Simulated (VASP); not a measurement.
Ta2N: single point with PBEsol

Crystal: Ta2N.

```
Ta N
1.0
     3.17246    0.00000    0.00000
    -1.58623    2.74743    0.00000
     0.00000    0.00000    4.54170
Ta N
2 1
Cartesian
  1.5862 0.9158 3.3898
  0.0000 1.8316 1.1519
  0.0000 0.0000 0.0000
```

```
Program                : VASP 6.6.1
Task                   : single point
Functional             : PBEsol
Potentials or basis    : VASP PAW PBE potentials, release 64 (Ta_pv, N)
Cutoff                 : 520 eV
k mesh                 : 18 × 18 × 10
Occupations            : gaussian, width 0.15 eV
Spin                   : no spin polarisation
Dipole correction      : no
Further INCAR settings : ALGO = Normal; EDIFF = 1e-06; NBANDS = 20
```

| Property | Result |
| --- | --- |
| Pressure | 1.6 GPa |
| Largest force | 0.599 eV/Å |
| Band gap on the k mesh | zero (an odd number of electrons rules out a gap without spin polarisation) |

Forces on the atoms (eV/Å):
```
Ta   0.000  0.000  0.599
Ta   0.000  0.000 -0.599
N    0.000  0.000  0.000
```

Stress tensor (GPa, compression positive):
```
-5.99  0.00  0.00
 0.00 -5.99  0.00
 0.00  0.00 16.83
```

Levels at points of the mesh, in eV from the Fermi level:
```tsv
k point	band 11	band 12	band 13	band 14	band 15	band 16
(0.00, 0.00, 0.00)	-4.62	-0.25	-0.25	-0.14	-0.14	0.23
(0.50, 0.00, 0.00)	-4.60	-2.73	-1.37	1.34	2.90	3.72
(0.00, 0.00, 0.50)	-2.16	-2.07	-1.52	-1.52	1.92	2.31
(0.50, 0.00, 0.50)	-2.98	-2.13	-2.04	0.34	0.54	2.77
```

Wall time 68 s on 1 thread of Intel(R) Xeon(R) 6975P-C (Granite Rapids) (shared host), peak memory 0.34 GiB.

Caveat: the stress differs along the axes, from -6 to 17 GPa; the PAW data sets were made with another functional, which shifts forces and pressure a little; spin-orbit coupling is left out, which moves the levels of the heavy elements.
